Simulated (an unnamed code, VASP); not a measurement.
One calculation of Cr, two programs

```
CELL_PARAMETERS angstrom
-1.39425 1.39425 1.39425
1.39425 -1.39425 1.39425
1.39425 1.39425 -1.39425
ATOMIC_POSITIONS crystal
Cr 0.00000 0.00000 0.00000
```

Alike in both runs: task single point; functional LDA; k mesh 16 × 16 × 16; occupations gaussian, width 0.2 eV; no spin polarisation.

```csv
,VASP,unnamed code
version,VASP 6.6.1,unnamed code
potentials or method,"VASP PAW LDA potentials, release 64 (Cr_pv), cutoff 500 eV","plane waves (420 eV) with PAW, scalar-relativistic"
valence electrons in the cell,12,14
```

```tsv
	VASP	unnamed code	unnamed code less VASP
pressure (GPa)	0.0	0.0	+0.02
```

LDA's correlation is that of Perdew and Zunger in VASP and of Perdew and Wang (1992) in the unnamed code. VASP's potentials hold 12 valence electrons a cell and the unnamed code's 14, so a difference there can come from the potentials and not from the codes.

Time and hardware:

|  | VASP | unnamed code |
| --- | --- | --- |
| wall time | not given | 0.8 s |
| run on | 1 core | 2 threads |
| processor | Intel Xeon 8259CL | Arm Neoverse V1 |
| launch command | `mpirun -np 1 vasp_std > vasp.out` | `dft run input.yaml --threads 2 --pin off --max-ram 5120MiB --backend cpu --events-out ev --progress --plain --runs-dir out` |

Each time is that of a single run on a shared host, so it is rough. A time includes anything else that the run computed. The unnamed code was a development build.
